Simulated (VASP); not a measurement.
Runs of VASP 6.6.1 on LiTaO3. The structure is that of space group R3c (No. 161), or close to it. The cells are those of the table. 

```tsv
cell	gap on the mesh (eV)	pressure (GPa)	largest force (eV/Å)
a = 5.381 Å, angles 56.2°, 10 atoms	(a)	19.7	0.96
a = 5.428 Å, angles 56.2°, 10 atoms	3.98	12.3	0.61
a = 5.474 Å, angles 56.2°, 10 atoms	3.87	(c)	0.29
a = 5.519 Å, angles 56.2°, 10 atoms	(b)	0.1	0.10
a = 5.333 Å, angles 56.2°, 10 atoms	4.21	28.1	1.35
```

Alike in all rows: task single point; level PBE; potentials or basis VASP PAW PBE potentials, release 64 (Li_sv, Ta_pv, O); no spin polarisation; k mesh 6 × 6 × 6; cutoff (eV) 750; smearing gaussian 0.01 eV.

Task: Fill in the values left out.

Result: (a) 4.10; (b) 3.77; (c) 5.8.

Caveats: spin-orbit coupling is left out, which moves the levels of the heavy elements; the cell stands under pressure (at least some runs); forces of over 1 eV/Å act on the atoms, so gaps and moduli don't describe the material at rest (at least some runs).

A k mesh can miss the band edges, and the runs leave out spin-orbit coupling on Ta.

Timing: 5 timed runs behind this (PBE single point; inputs of 10 atoms) needed 5.5 to 8.2 min of wall time each (median 6.3 min), on one MPI rank of virtual AMD Turin. Launch command: `mpirun -np 1 vasp_std > vasp.out`. The hosts were shared, so the times are rough.
